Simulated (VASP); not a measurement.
# Au (Cmcm) in VASP: relaxation of cell and atoms with PBE

Aim: the relaxation of cell and atoms of Au with PBE.

Everything below comes from runs of VASP 6.6.1. Logs are shortened: lines on timing, memory, paths and dates and some standing lists are left out, and cuts for length are marked.

## (1) The cell of the first run

Symmetry: Cmcm, No. 63, orthorhombic system. Conventional cell: a = 2.823 Å, b = 5.112 Å, c = 4.893 Å, α = 90.00°, β = 90.00°, γ = 90.00°. Au (site symmetry m2m) has 12 Au at 2.82 to 2.97 Å within 3.7 Å.

## (2) Relaxation of cell and atoms, PBE

INCAR reads:

```
SYSTEM = Au
  PREC = Accurate
  ENCUT = 500
  EDIFF = 1E-7
  ISMEAR = 0
  SIGMA = 0.1
  LREAL = .FALSE.
  LASPH = .TRUE.
  NELM = 120
  ALGO = Normal
  ISIF = 3
  LWAVE = .FALSE.
  LCHARG = .FALSE.
  GGA = PE
  IBRION = 2
  NSW = 100
  EDIFFG = -0.01
  GGA_COMPAT = .FALSE.
  NELMIN = 4
```

KPOINTS reads:

```
regular mesh
0
G
  16 16 10
  0 0 0
```

POSCAR reads:

```
Au
1.0
    1.4113099650     -2.5559330250      0.0000000000
    1.4113099650      2.5559330250      0.0000000000
    0.0000000000      0.0000000000      4.8931696100
Au
2
Direct
    0.6653279700      0.3346720300      0.2500000000
    0.3346720300      0.6653279700      0.7500000000
```

Potentials or basis: VASP PAW PBE potentials, release 64 (Au).

Launch:

```sh
cat potpaw_PBE.64/Au/POTCAR > POTCAR
mpirun -np 1 vasp_std > vasp.out
```

OUTCAR:

```text
SYSTEM = Au
   PREC = Accurate
   ENCUT = 500
   EDIFF = 1E-7
   ISMEAR = 0
   LREAL = .FALSE.
   LASPH = .TRUE.
   NELM = 120
   ISIF = 3
   GGA = PE
   IBRION = 2
   NSW = 100
   EDIFFG = -0.01
   NELMIN = 4

 ion  position               nearest neighbor table
   1  0.665  0.335  0.250-   2 2.95   2 2.95   2 2.95   2 2.95   2 2.97   2 2.97
   2  0.335  0.665  0.750-   1 2.95   1 2.95   1 2.95   1 2.95   1 2.97   1 2.97

  LATTYP: Found a base centered orthorhombic cell.
 ALAT       =     2.8226199300
 B/A-ratio  =     1.8110359088
 C/A-ratio  =     1.7335559627

  Lattice vectors:

 A1 = (   1.4113099650,  -2.5559330250,   0.0000000000)
 A2 = (   1.4113099650,   2.5559330250,   0.0000000000)
 A3 = (   0.0000000000,   0.0000000000,   4.8931696100)

Analysis of symmetry for initial positions (statically):
=====================================================================
 Subroutine PRICEL returns:
 Original cell was already a primitive cell.

 Routine SETGRP: Setting up the symmetry group for a
 base centered orthorhombic supercell.

 Subroutine GETGRP returns: Found  8 space group operations
 (whereof  4 operations were pure point group operations)
 out of a pool of  8 trial point group operations.

The static configuration has the point symmetry C_2h.
 The point group associated with its full space group is D_2h.

Analysis of symmetry for dynamics (positions and initial velocities):
=====================================================================
 Subroutine PRICEL returns:
 Original cell was already a primitive cell.

 Routine SETGRP: Setting up the symmetry group for a
 base centered orthorhombic supercell.

 Subroutine GETGRP returns: Found  8 space group operations
 (whereof  4 operations were pure point group operations)
 out of a pool of  8 trial point group operations.

The dynamic configuration has the point symmetry C_2h.
 The point group associated with its full space group is D_2h.

 Subroutine INISYM returns: Found  8 space group operations
 (whereof  4 operations are pure point group operations),
 and found     1 'primitive' translations

----------------------------------------------------------------------------------------

                                     Primitive cell

  volume of cell :      35.3014

  direct lattice vectors                    reciprocal lattice vectors
     1.411309965 -2.555933025  0.000000000     0.354280783 -0.195623279  0.000000000
     1.411309965  2.555933025  0.000000000     0.354280783  0.195623279  0.000000000
     0.000000000  0.000000000  4.893169610     0.000000000  0.000000000  0.204366511

  length of vectors
     2.919689957  2.919689957  4.893169610     0.404701545  0.404701545  0.204366511

  position of ions in fractional coordinates (direct lattice)
     0.665327970  0.334672030  0.250000000
     0.334672030  0.665327970  0.750000000

  ion indices of the primitive-cell ions
   primitive index   ion index
                 1           1
                 2           2

----------------------------------------------------------------------------------------

 KPOINTS: regular mesh

Automatic generation of k-mesh.
 Grid dimensions read from file:
 generate k-points for:   16   16   10

 Generating k-lattice:

  Cartesian coordinates                     Fractional coordinates (reciprocal lattice)
     0.022142549 -0.012226455  0.000000000     0.062500000  0.000000000  0.000000000
     0.022142549  0.012226455  0.000000000     0.000000000  0.062500000  0.000000000
     0.000000000  0.000000000  0.020436651     0.000000000  0.000000000  0.100000000

  Length of vectors
     0.025293847  0.025293847  0.020436651

  Shift w.r.t. Gamma in fractional coordinates (k-lattice)
     0.000000000  0.000000000  0.000000000

 Subroutine IBZKPT returns following result:
 ===========================================

 Found    438 irreducible k-points:

 Following reciprocal coordinates:
            Coordinates               Weight
  0.000000  0.000000  0.000000      1.000000
  0.062500 -0.000000  0.000000      4.000000
  0.125000 -0.000000  0.000000      4.000000
  0.187500 -0.000000  0.000000      4.000000
  0.250000 -0.000000  0.000000      4.000000
  0.312500 -0.000000  0.000000      4.000000
[... 16 lines left out ...]
 -0.125000  0.062500  0.000000      4.000000
 -0.062500  0.062500  0.000000      2.000000
 [... further k-points ...]
   k-points           NKPTS =    438   k-points in BZ     NKDIM =    438   number of bands    NBANDS=     15
   number of dos      NEDOS =    301   number of ions     NIONS =      2
   total plane-waves  NPLWV =  20736
   dimension x,y,z NGX =    24 NGY =   24 NGZ =   36
   dimension x,y,z NGXF=    48 NGYF=   48 NGZF=   72
   ions per type =               2
   NGX,Y,Z   is equivalent  to a cutoff of  13.67, 13.67, 12.23 a.u.
   NGXF,Y,Z  is equivalent  to a cutoff of  27.33, 27.33, 24.46 a.u.
 SYSTEM =  Au
   PREC   = accura    normal or accurate (medium, high low for compatibility)
   ISTART =      0    job   : 0-new  1-cont  2-samecut
   ICHARG =      2    charge: 1-file 2-atom 10-const
   ISPIN  =      1    spin polarized calculation?
   LNONCOLLINEAR =      F non collinear calculations
   LSORBIT =      F    spin-orbit coupling
   LASPH  =      T    aspherical Exc in radial PAW
   ENCUT  =  500.0 eV  36.75 Ry    6.06 a.u.   5.32  5.32  8.92*2*pi/ulx,y,z
   NELM   =    120;   NELMIN=  4; NELMDL= -5     # of ELM steps
   EDIFF  = 0.1E-06   stopping-criterion for ELM
   LREAL  =      F    real-space projection
   EDIFFG = -.1E-01   stopping-criterion for IOM
   NSW    =    100    number of steps for IOM
   IBRION =      2    ionic relax: 0-MD 1-quasi-New 2-CG
   NFREE  =      1    steps in history (QN), initial steepest desc. (CG)
   ISIF   =      3    stress and relaxation
   ISYM   =      2    0-nonsym 1-usesym 2-fastsym
   POTIM  = 0.5000    time-step for ionic-motion
   TEBEG  =    0.0;   TEEND  =   0.0 temperature during run
   PSTRESS=    0.0 pullay stress
   NELECT =      22.0000    total number of electrons
   NUPDOWN=      -1.0000    fix difference up-down
   EMIN   =  10.00;   EMAX   =-10.00  energy-range for DOS
   EFERMI =   0.00;   METHOD = LEGACY
   ISMEAR =     0;   SIGMA  =   0.10  broadening in eV -4-tet -1-fermi 0-gaus
   EFERMI_NEDOS =   21; number of points for ismear=-14 and -15
   IALGO  =     38    algorithm
   IMIX   =      4    mixing-type and parameters
     AMIX     =   0.40;   BMIX     =  1.00
     AMIX_MAG =   1.60;   BMIX_MAG =  1.00
  volume/ion in A,a.u.               =      17.65       119.11
  Fermi-wavevector in a.u.,A,eV,Ry     =   1.398358  2.642513 26.604898  1.955405
  Thomas-Fermi vector in A             =   2.521524
   LORBIT       =      0    0 simple, 1 ext, 2 COOP (PROOUT), +10 PAW based schemes
   GGA     = PE    functional components
   LHFCALC =     F    Hartree Fock is set to
   AEXX    =    0.0000 exact exchange contribution
   IVDW    =     0    specifies the selected vdW correction
   LEPSILON=     F    determine dielectric tensor
   LRPA    =     F    only Hartree local field effects (RPA)
 conjugate gradient relaxation of ions
 non-spin polarized calculation
 Gauss-broadening in eV      SIGMA  =   0.10
  energy-cutoff  :      500.00
  volume of cell :       35.30
 maximum number of plane-waves:       912
 NGX is ok and might be reduce to    24

--------------------------------------- Ionic step        1  -------------------------------------------

 number of electron      21.9999996 magnetization

 Free energy of the ion-electron system (eV)
  ---------------------------------------------------
  ext. energy  EPLUGINS =         0.00000000
  ---------------------------------------------------
  free energy    TOTEN  =        -6.41778598 eV

  energy without entropy =       -6.41520227  energy(sigma->0) =       -6.41649412

------------------------ aborting loop because EDIFF is reached ----------------------------------------

  FORCE on cell =-STRESS in cart. coord.  units (eV):
  Direction    XX          YY          ZZ          XY          YZ          ZX
  --------------------------------------------------------------------------------------
  -------------------------------------------------------------------------------------
  Total        0.9399154      0.5683856      0.4176758      0.0000000      0.0000000      0.0000000
  in kB       42.6586607     25.7965436     18.9564812      0.0000000      0.0000000      0.0000000
  external PRESSURE =      29.1372285 kB  Pullay stress =       0.0000000 kB
[... 237 lines left out ...]
  energy  without entropy=       -6.4227087065  energy(sigma->0) =       -6.42423611

--------------------------------------- Ionic step        8  -------------------------------------------

 number of electron      21.9999999 magnetization

 Free energy of the ion-electron system (eV)
  ---------------------------------------------------
  ext. energy  EPLUGINS =         0.00000000
  ---------------------------------------------------
  free energy    TOTEN  =        -6.42576793 eV

  energy without entropy =       -6.42273355  energy(sigma->0) =       -6.42425074

 E-fermi :   8.5769     XC(G=0): -12.3927

 val. band max:        8.5758975745   @ k =   0.5000   0.2500   0.3000
 cond. band min:       8.5841472365   @ k =   0.5000   0.5000   0.4000
 fundamental gap:      0.0082496620
 Fermi energy:         8.5769421458

 k-point     1 :       0.0000    0.0000    0.0000
  band No.  band energies     occupation
      1      -0.7009      2.00000
      2       1.6787      2.00000
      3       4.0148      2.00000
      4       4.0735      2.00000
      5       4.3998      2.00000
      6       4.4898      2.00000
      7       4.7465      2.00000
      8       5.1290      2.00000
      9       5.2578      2.00000
     10       6.4349      2.00000
     11       6.4592      2.00000
     12       7.7178      2.00000
     13      11.0324      0.00000
     14      23.1198      0.00000
     15      24.2894      0.00000
[... 397 lines left out ...]
 k-point    24 :      -0.0625    0.0625    0.0000
  band No.  band energies     occupation
      1      -0.5875      2.00000
      2       1.7689      2.00000
      3       3.9041      2.00000
      4       4.1647      2.00000
      5       4.3899      2.00000
      6       4.5598      2.00000
      7       4.8116      2.00000
      8       5.0533      2.00000
      9       5.2155      2.00000
     10       6.0053      2.00000
     11       6.4784      2.00000
     12       8.2817      1.99997
     13      11.0321      0.00000
     14      22.9872      0.00000
     15      24.4455      0.00000

 [... further k-points ...]

------------------------ aborting loop because EDIFF is reached ----------------------------------------

  FORCE on cell =-STRESS in cart. coord.  units (eV):
  Direction    XX          YY          ZZ          XY          YZ          ZX
  --------------------------------------------------------------------------------------
  -------------------------------------------------------------------------------------
  Total       -0.0030907     -0.0092417     -0.0003809      0.0000000      0.0000000      0.0000000
  in kB       -0.1376252     -0.4115237     -0.0169616      0.0000000      0.0000000      0.0000000
  external PRESSURE =      -0.1887035 kB  Pullay stress =       0.0000000 kB
[... 17 lines left out ...]
  FREE ENERGIE OF THE ION-ELECTRON SYSTEM (eV)
  ---------------------------------------------------
  free  energy   TOTEN  =        -6.4257679261 eV

  energy  without entropy=       -6.4227335513  energy(sigma->0) =       -6.42425074

 reached required accuracy - stopping structural energy minimisation
```

Run time: 24 min. Hardware: 1 thread of Oxide Virtual Turin-like, shared host; peak memory 0.29 GiB.

Results:

```yaml
Free_energy: -6.4258 eV
Relaxed_volume: 17.99 Å³/atom
Relaxed_cell: a = 2.940 Å, b = 2.940 Å, c = 4.888 Å, α = 90.00°, β = 90.00°, γ = 121.63°
Space_group_after_relaxing_to_0.1_Å: Cmcm (No. 63)
Energy_gained_by_relaxing: 4.0 meV/atom
Ionic_steps: 8
Pressure_after_relaxing: 0.0 GPa
Largest_force_after_relaxing: 0.007 eV/Å
Band_gap_on_the_k_mesh: zero (bands 11 and 12 overlap by 6.35 eV)
```

Forces on the atoms (eV/Å):
```
Au   0.000  0.007  0.000
Au   0.000 -0.007  0.000
```

Step by step:
| step | energy change (eV) | largest force (eV/Å) | pressure (GPa) | volume (Å³) |
| --- | --- | --- | --- | --- |
| 1 | 0.0000 | 0.0152 | 2.91 | 35.30 |
| 2 | 0.0029 | 0.0056 | -3.39 | 36.97 |
| 3 | -0.0073 | 0.0096 | -0.16 | 36.04 |
| 4 | -0.0078 | 0.0089 | -0.05 | 36.00 |
| 5 | -0.0080 | 0.0080 | 0.08 | 35.96 |
| 6 | -0.0080 | 0.0079 | 0.08 | 35.95 |
| 7 | -0.0080 | 0.0071 | -0.10 | 36.00 |
| 8 | -0.0080 | 0.0075 | -0.02 | 35.98 |

Final structure:
```
Au
1.0
     1.43374   -2.56717    0.00000
     1.43374    2.56717    0.00000
     0.00000    0.00000    4.88778
Au
2
Direct
  0.66505 0.33495 0.25000
  0.33495 0.66505 0.75000
```

Levels at points of the mesh, in eV from the Fermi level:
```
           k point  band 7  band 8  band 9  band 10  band 11  band 12  band 13  band 14  band 15
(0.00, 0.00, 0.00)   -3.83   -3.45   -3.32    -2.14    -2.12    -0.86     2.46    14.54    15.71
(0.50, 0.00, 0.00)   -3.41   -1.94   -1.83    -1.67     0.44     1.59     5.73     7.13     7.20
(0.50, 0.50, 0.00)   -3.54   -1.90   -1.88    -1.72     0.26     1.23     5.48     6.77     7.00
(0.00, 0.00, 0.50)   -4.15   -4.15   -2.60    -2.60    -2.50    -2.50    10.33    10.33    14.85
(0.50, 0.00, 0.50)   -2.33   -2.33   -1.73    -1.73     0.69     0.69     3.84     3.84    13.02
(0.50, 0.50, 0.50)   -2.30   -2.30   -1.79    -1.79     0.40     0.40     3.45     3.45    12.79
```

Caveat: spin-orbit coupling is left out, which moves the levels of the heavy elements.
